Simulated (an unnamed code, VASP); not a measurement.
**LiBiSe2: VASP beside the unnamed code**

```
Li Bi Se
1.0
     2.05991    1.18929    6.61340
    -2.05991    1.18929    6.61340
     0.00000   -2.37858    6.61340
Li Bi Se
1 1 2
Direct
  0.00000 0.00000 0.00000
  0.50000 0.50000 0.50000
  0.25433 0.25433 0.25433
  0.74567 0.74567 0.74567
```

Alike in both runs: task single point; functional PBE; k mesh 8 × 8 × 8; occupations fermi-dirac, width 0.02 eV; no spin polarisation.

```csv
,VASP,unnamed code
version,VASP 6.6.1,unnamed code
potentials or method,"VASP PAW PBE potentials, release 64 (Li_sv, Bi_d, Se)","plane waves, PAW"
plane-wave cutoff (eV),520,420
valence electrons in the cell,30,50
```

|  | VASP | unnamed code | unnamed code less VASP |
| --- | --- | --- | --- |
| gap on the k mesh at the Fermi level (eV) | 1.05 | 1.04 | -0.004 |
| rms of the force components (eV/Å) | 0.062 | 0.060 | -0.0020 |

Atom by atom the forces differ by 0.002 eV/Å (rms over components). VASP's potentials hold 30 valence electrons a cell and the unnamed code's 50, so a difference there can come from the potentials and not from the codes.

Neither program's run includes spin-orbit coupling. Noted on VASP's run: the cutoff is under 1.25 times that of the potentials, so the pressure is a little rough.

How long it took:

|  | VASP | unnamed code |
| --- | --- | --- |
| wall time | not given | 9.3 s |
| run on | 1 core | 2 threads |
| processor | Intel Xeon Platinum 8488C (Sapphire Rapids) | Arm Neoverse V1 |
| launch command | `mpirun -np 1 vasp_std > vasp.out` | `dft run input.yaml --threads 2 --pin off --max-ram 2211MiB --backend cpu --events-out ev --progress --plain --runs-dir out` |

Each run was timed once on a host shared with other jobs, which can slow it. A time includes anything else that the run computed. The unnamed code was a development build.
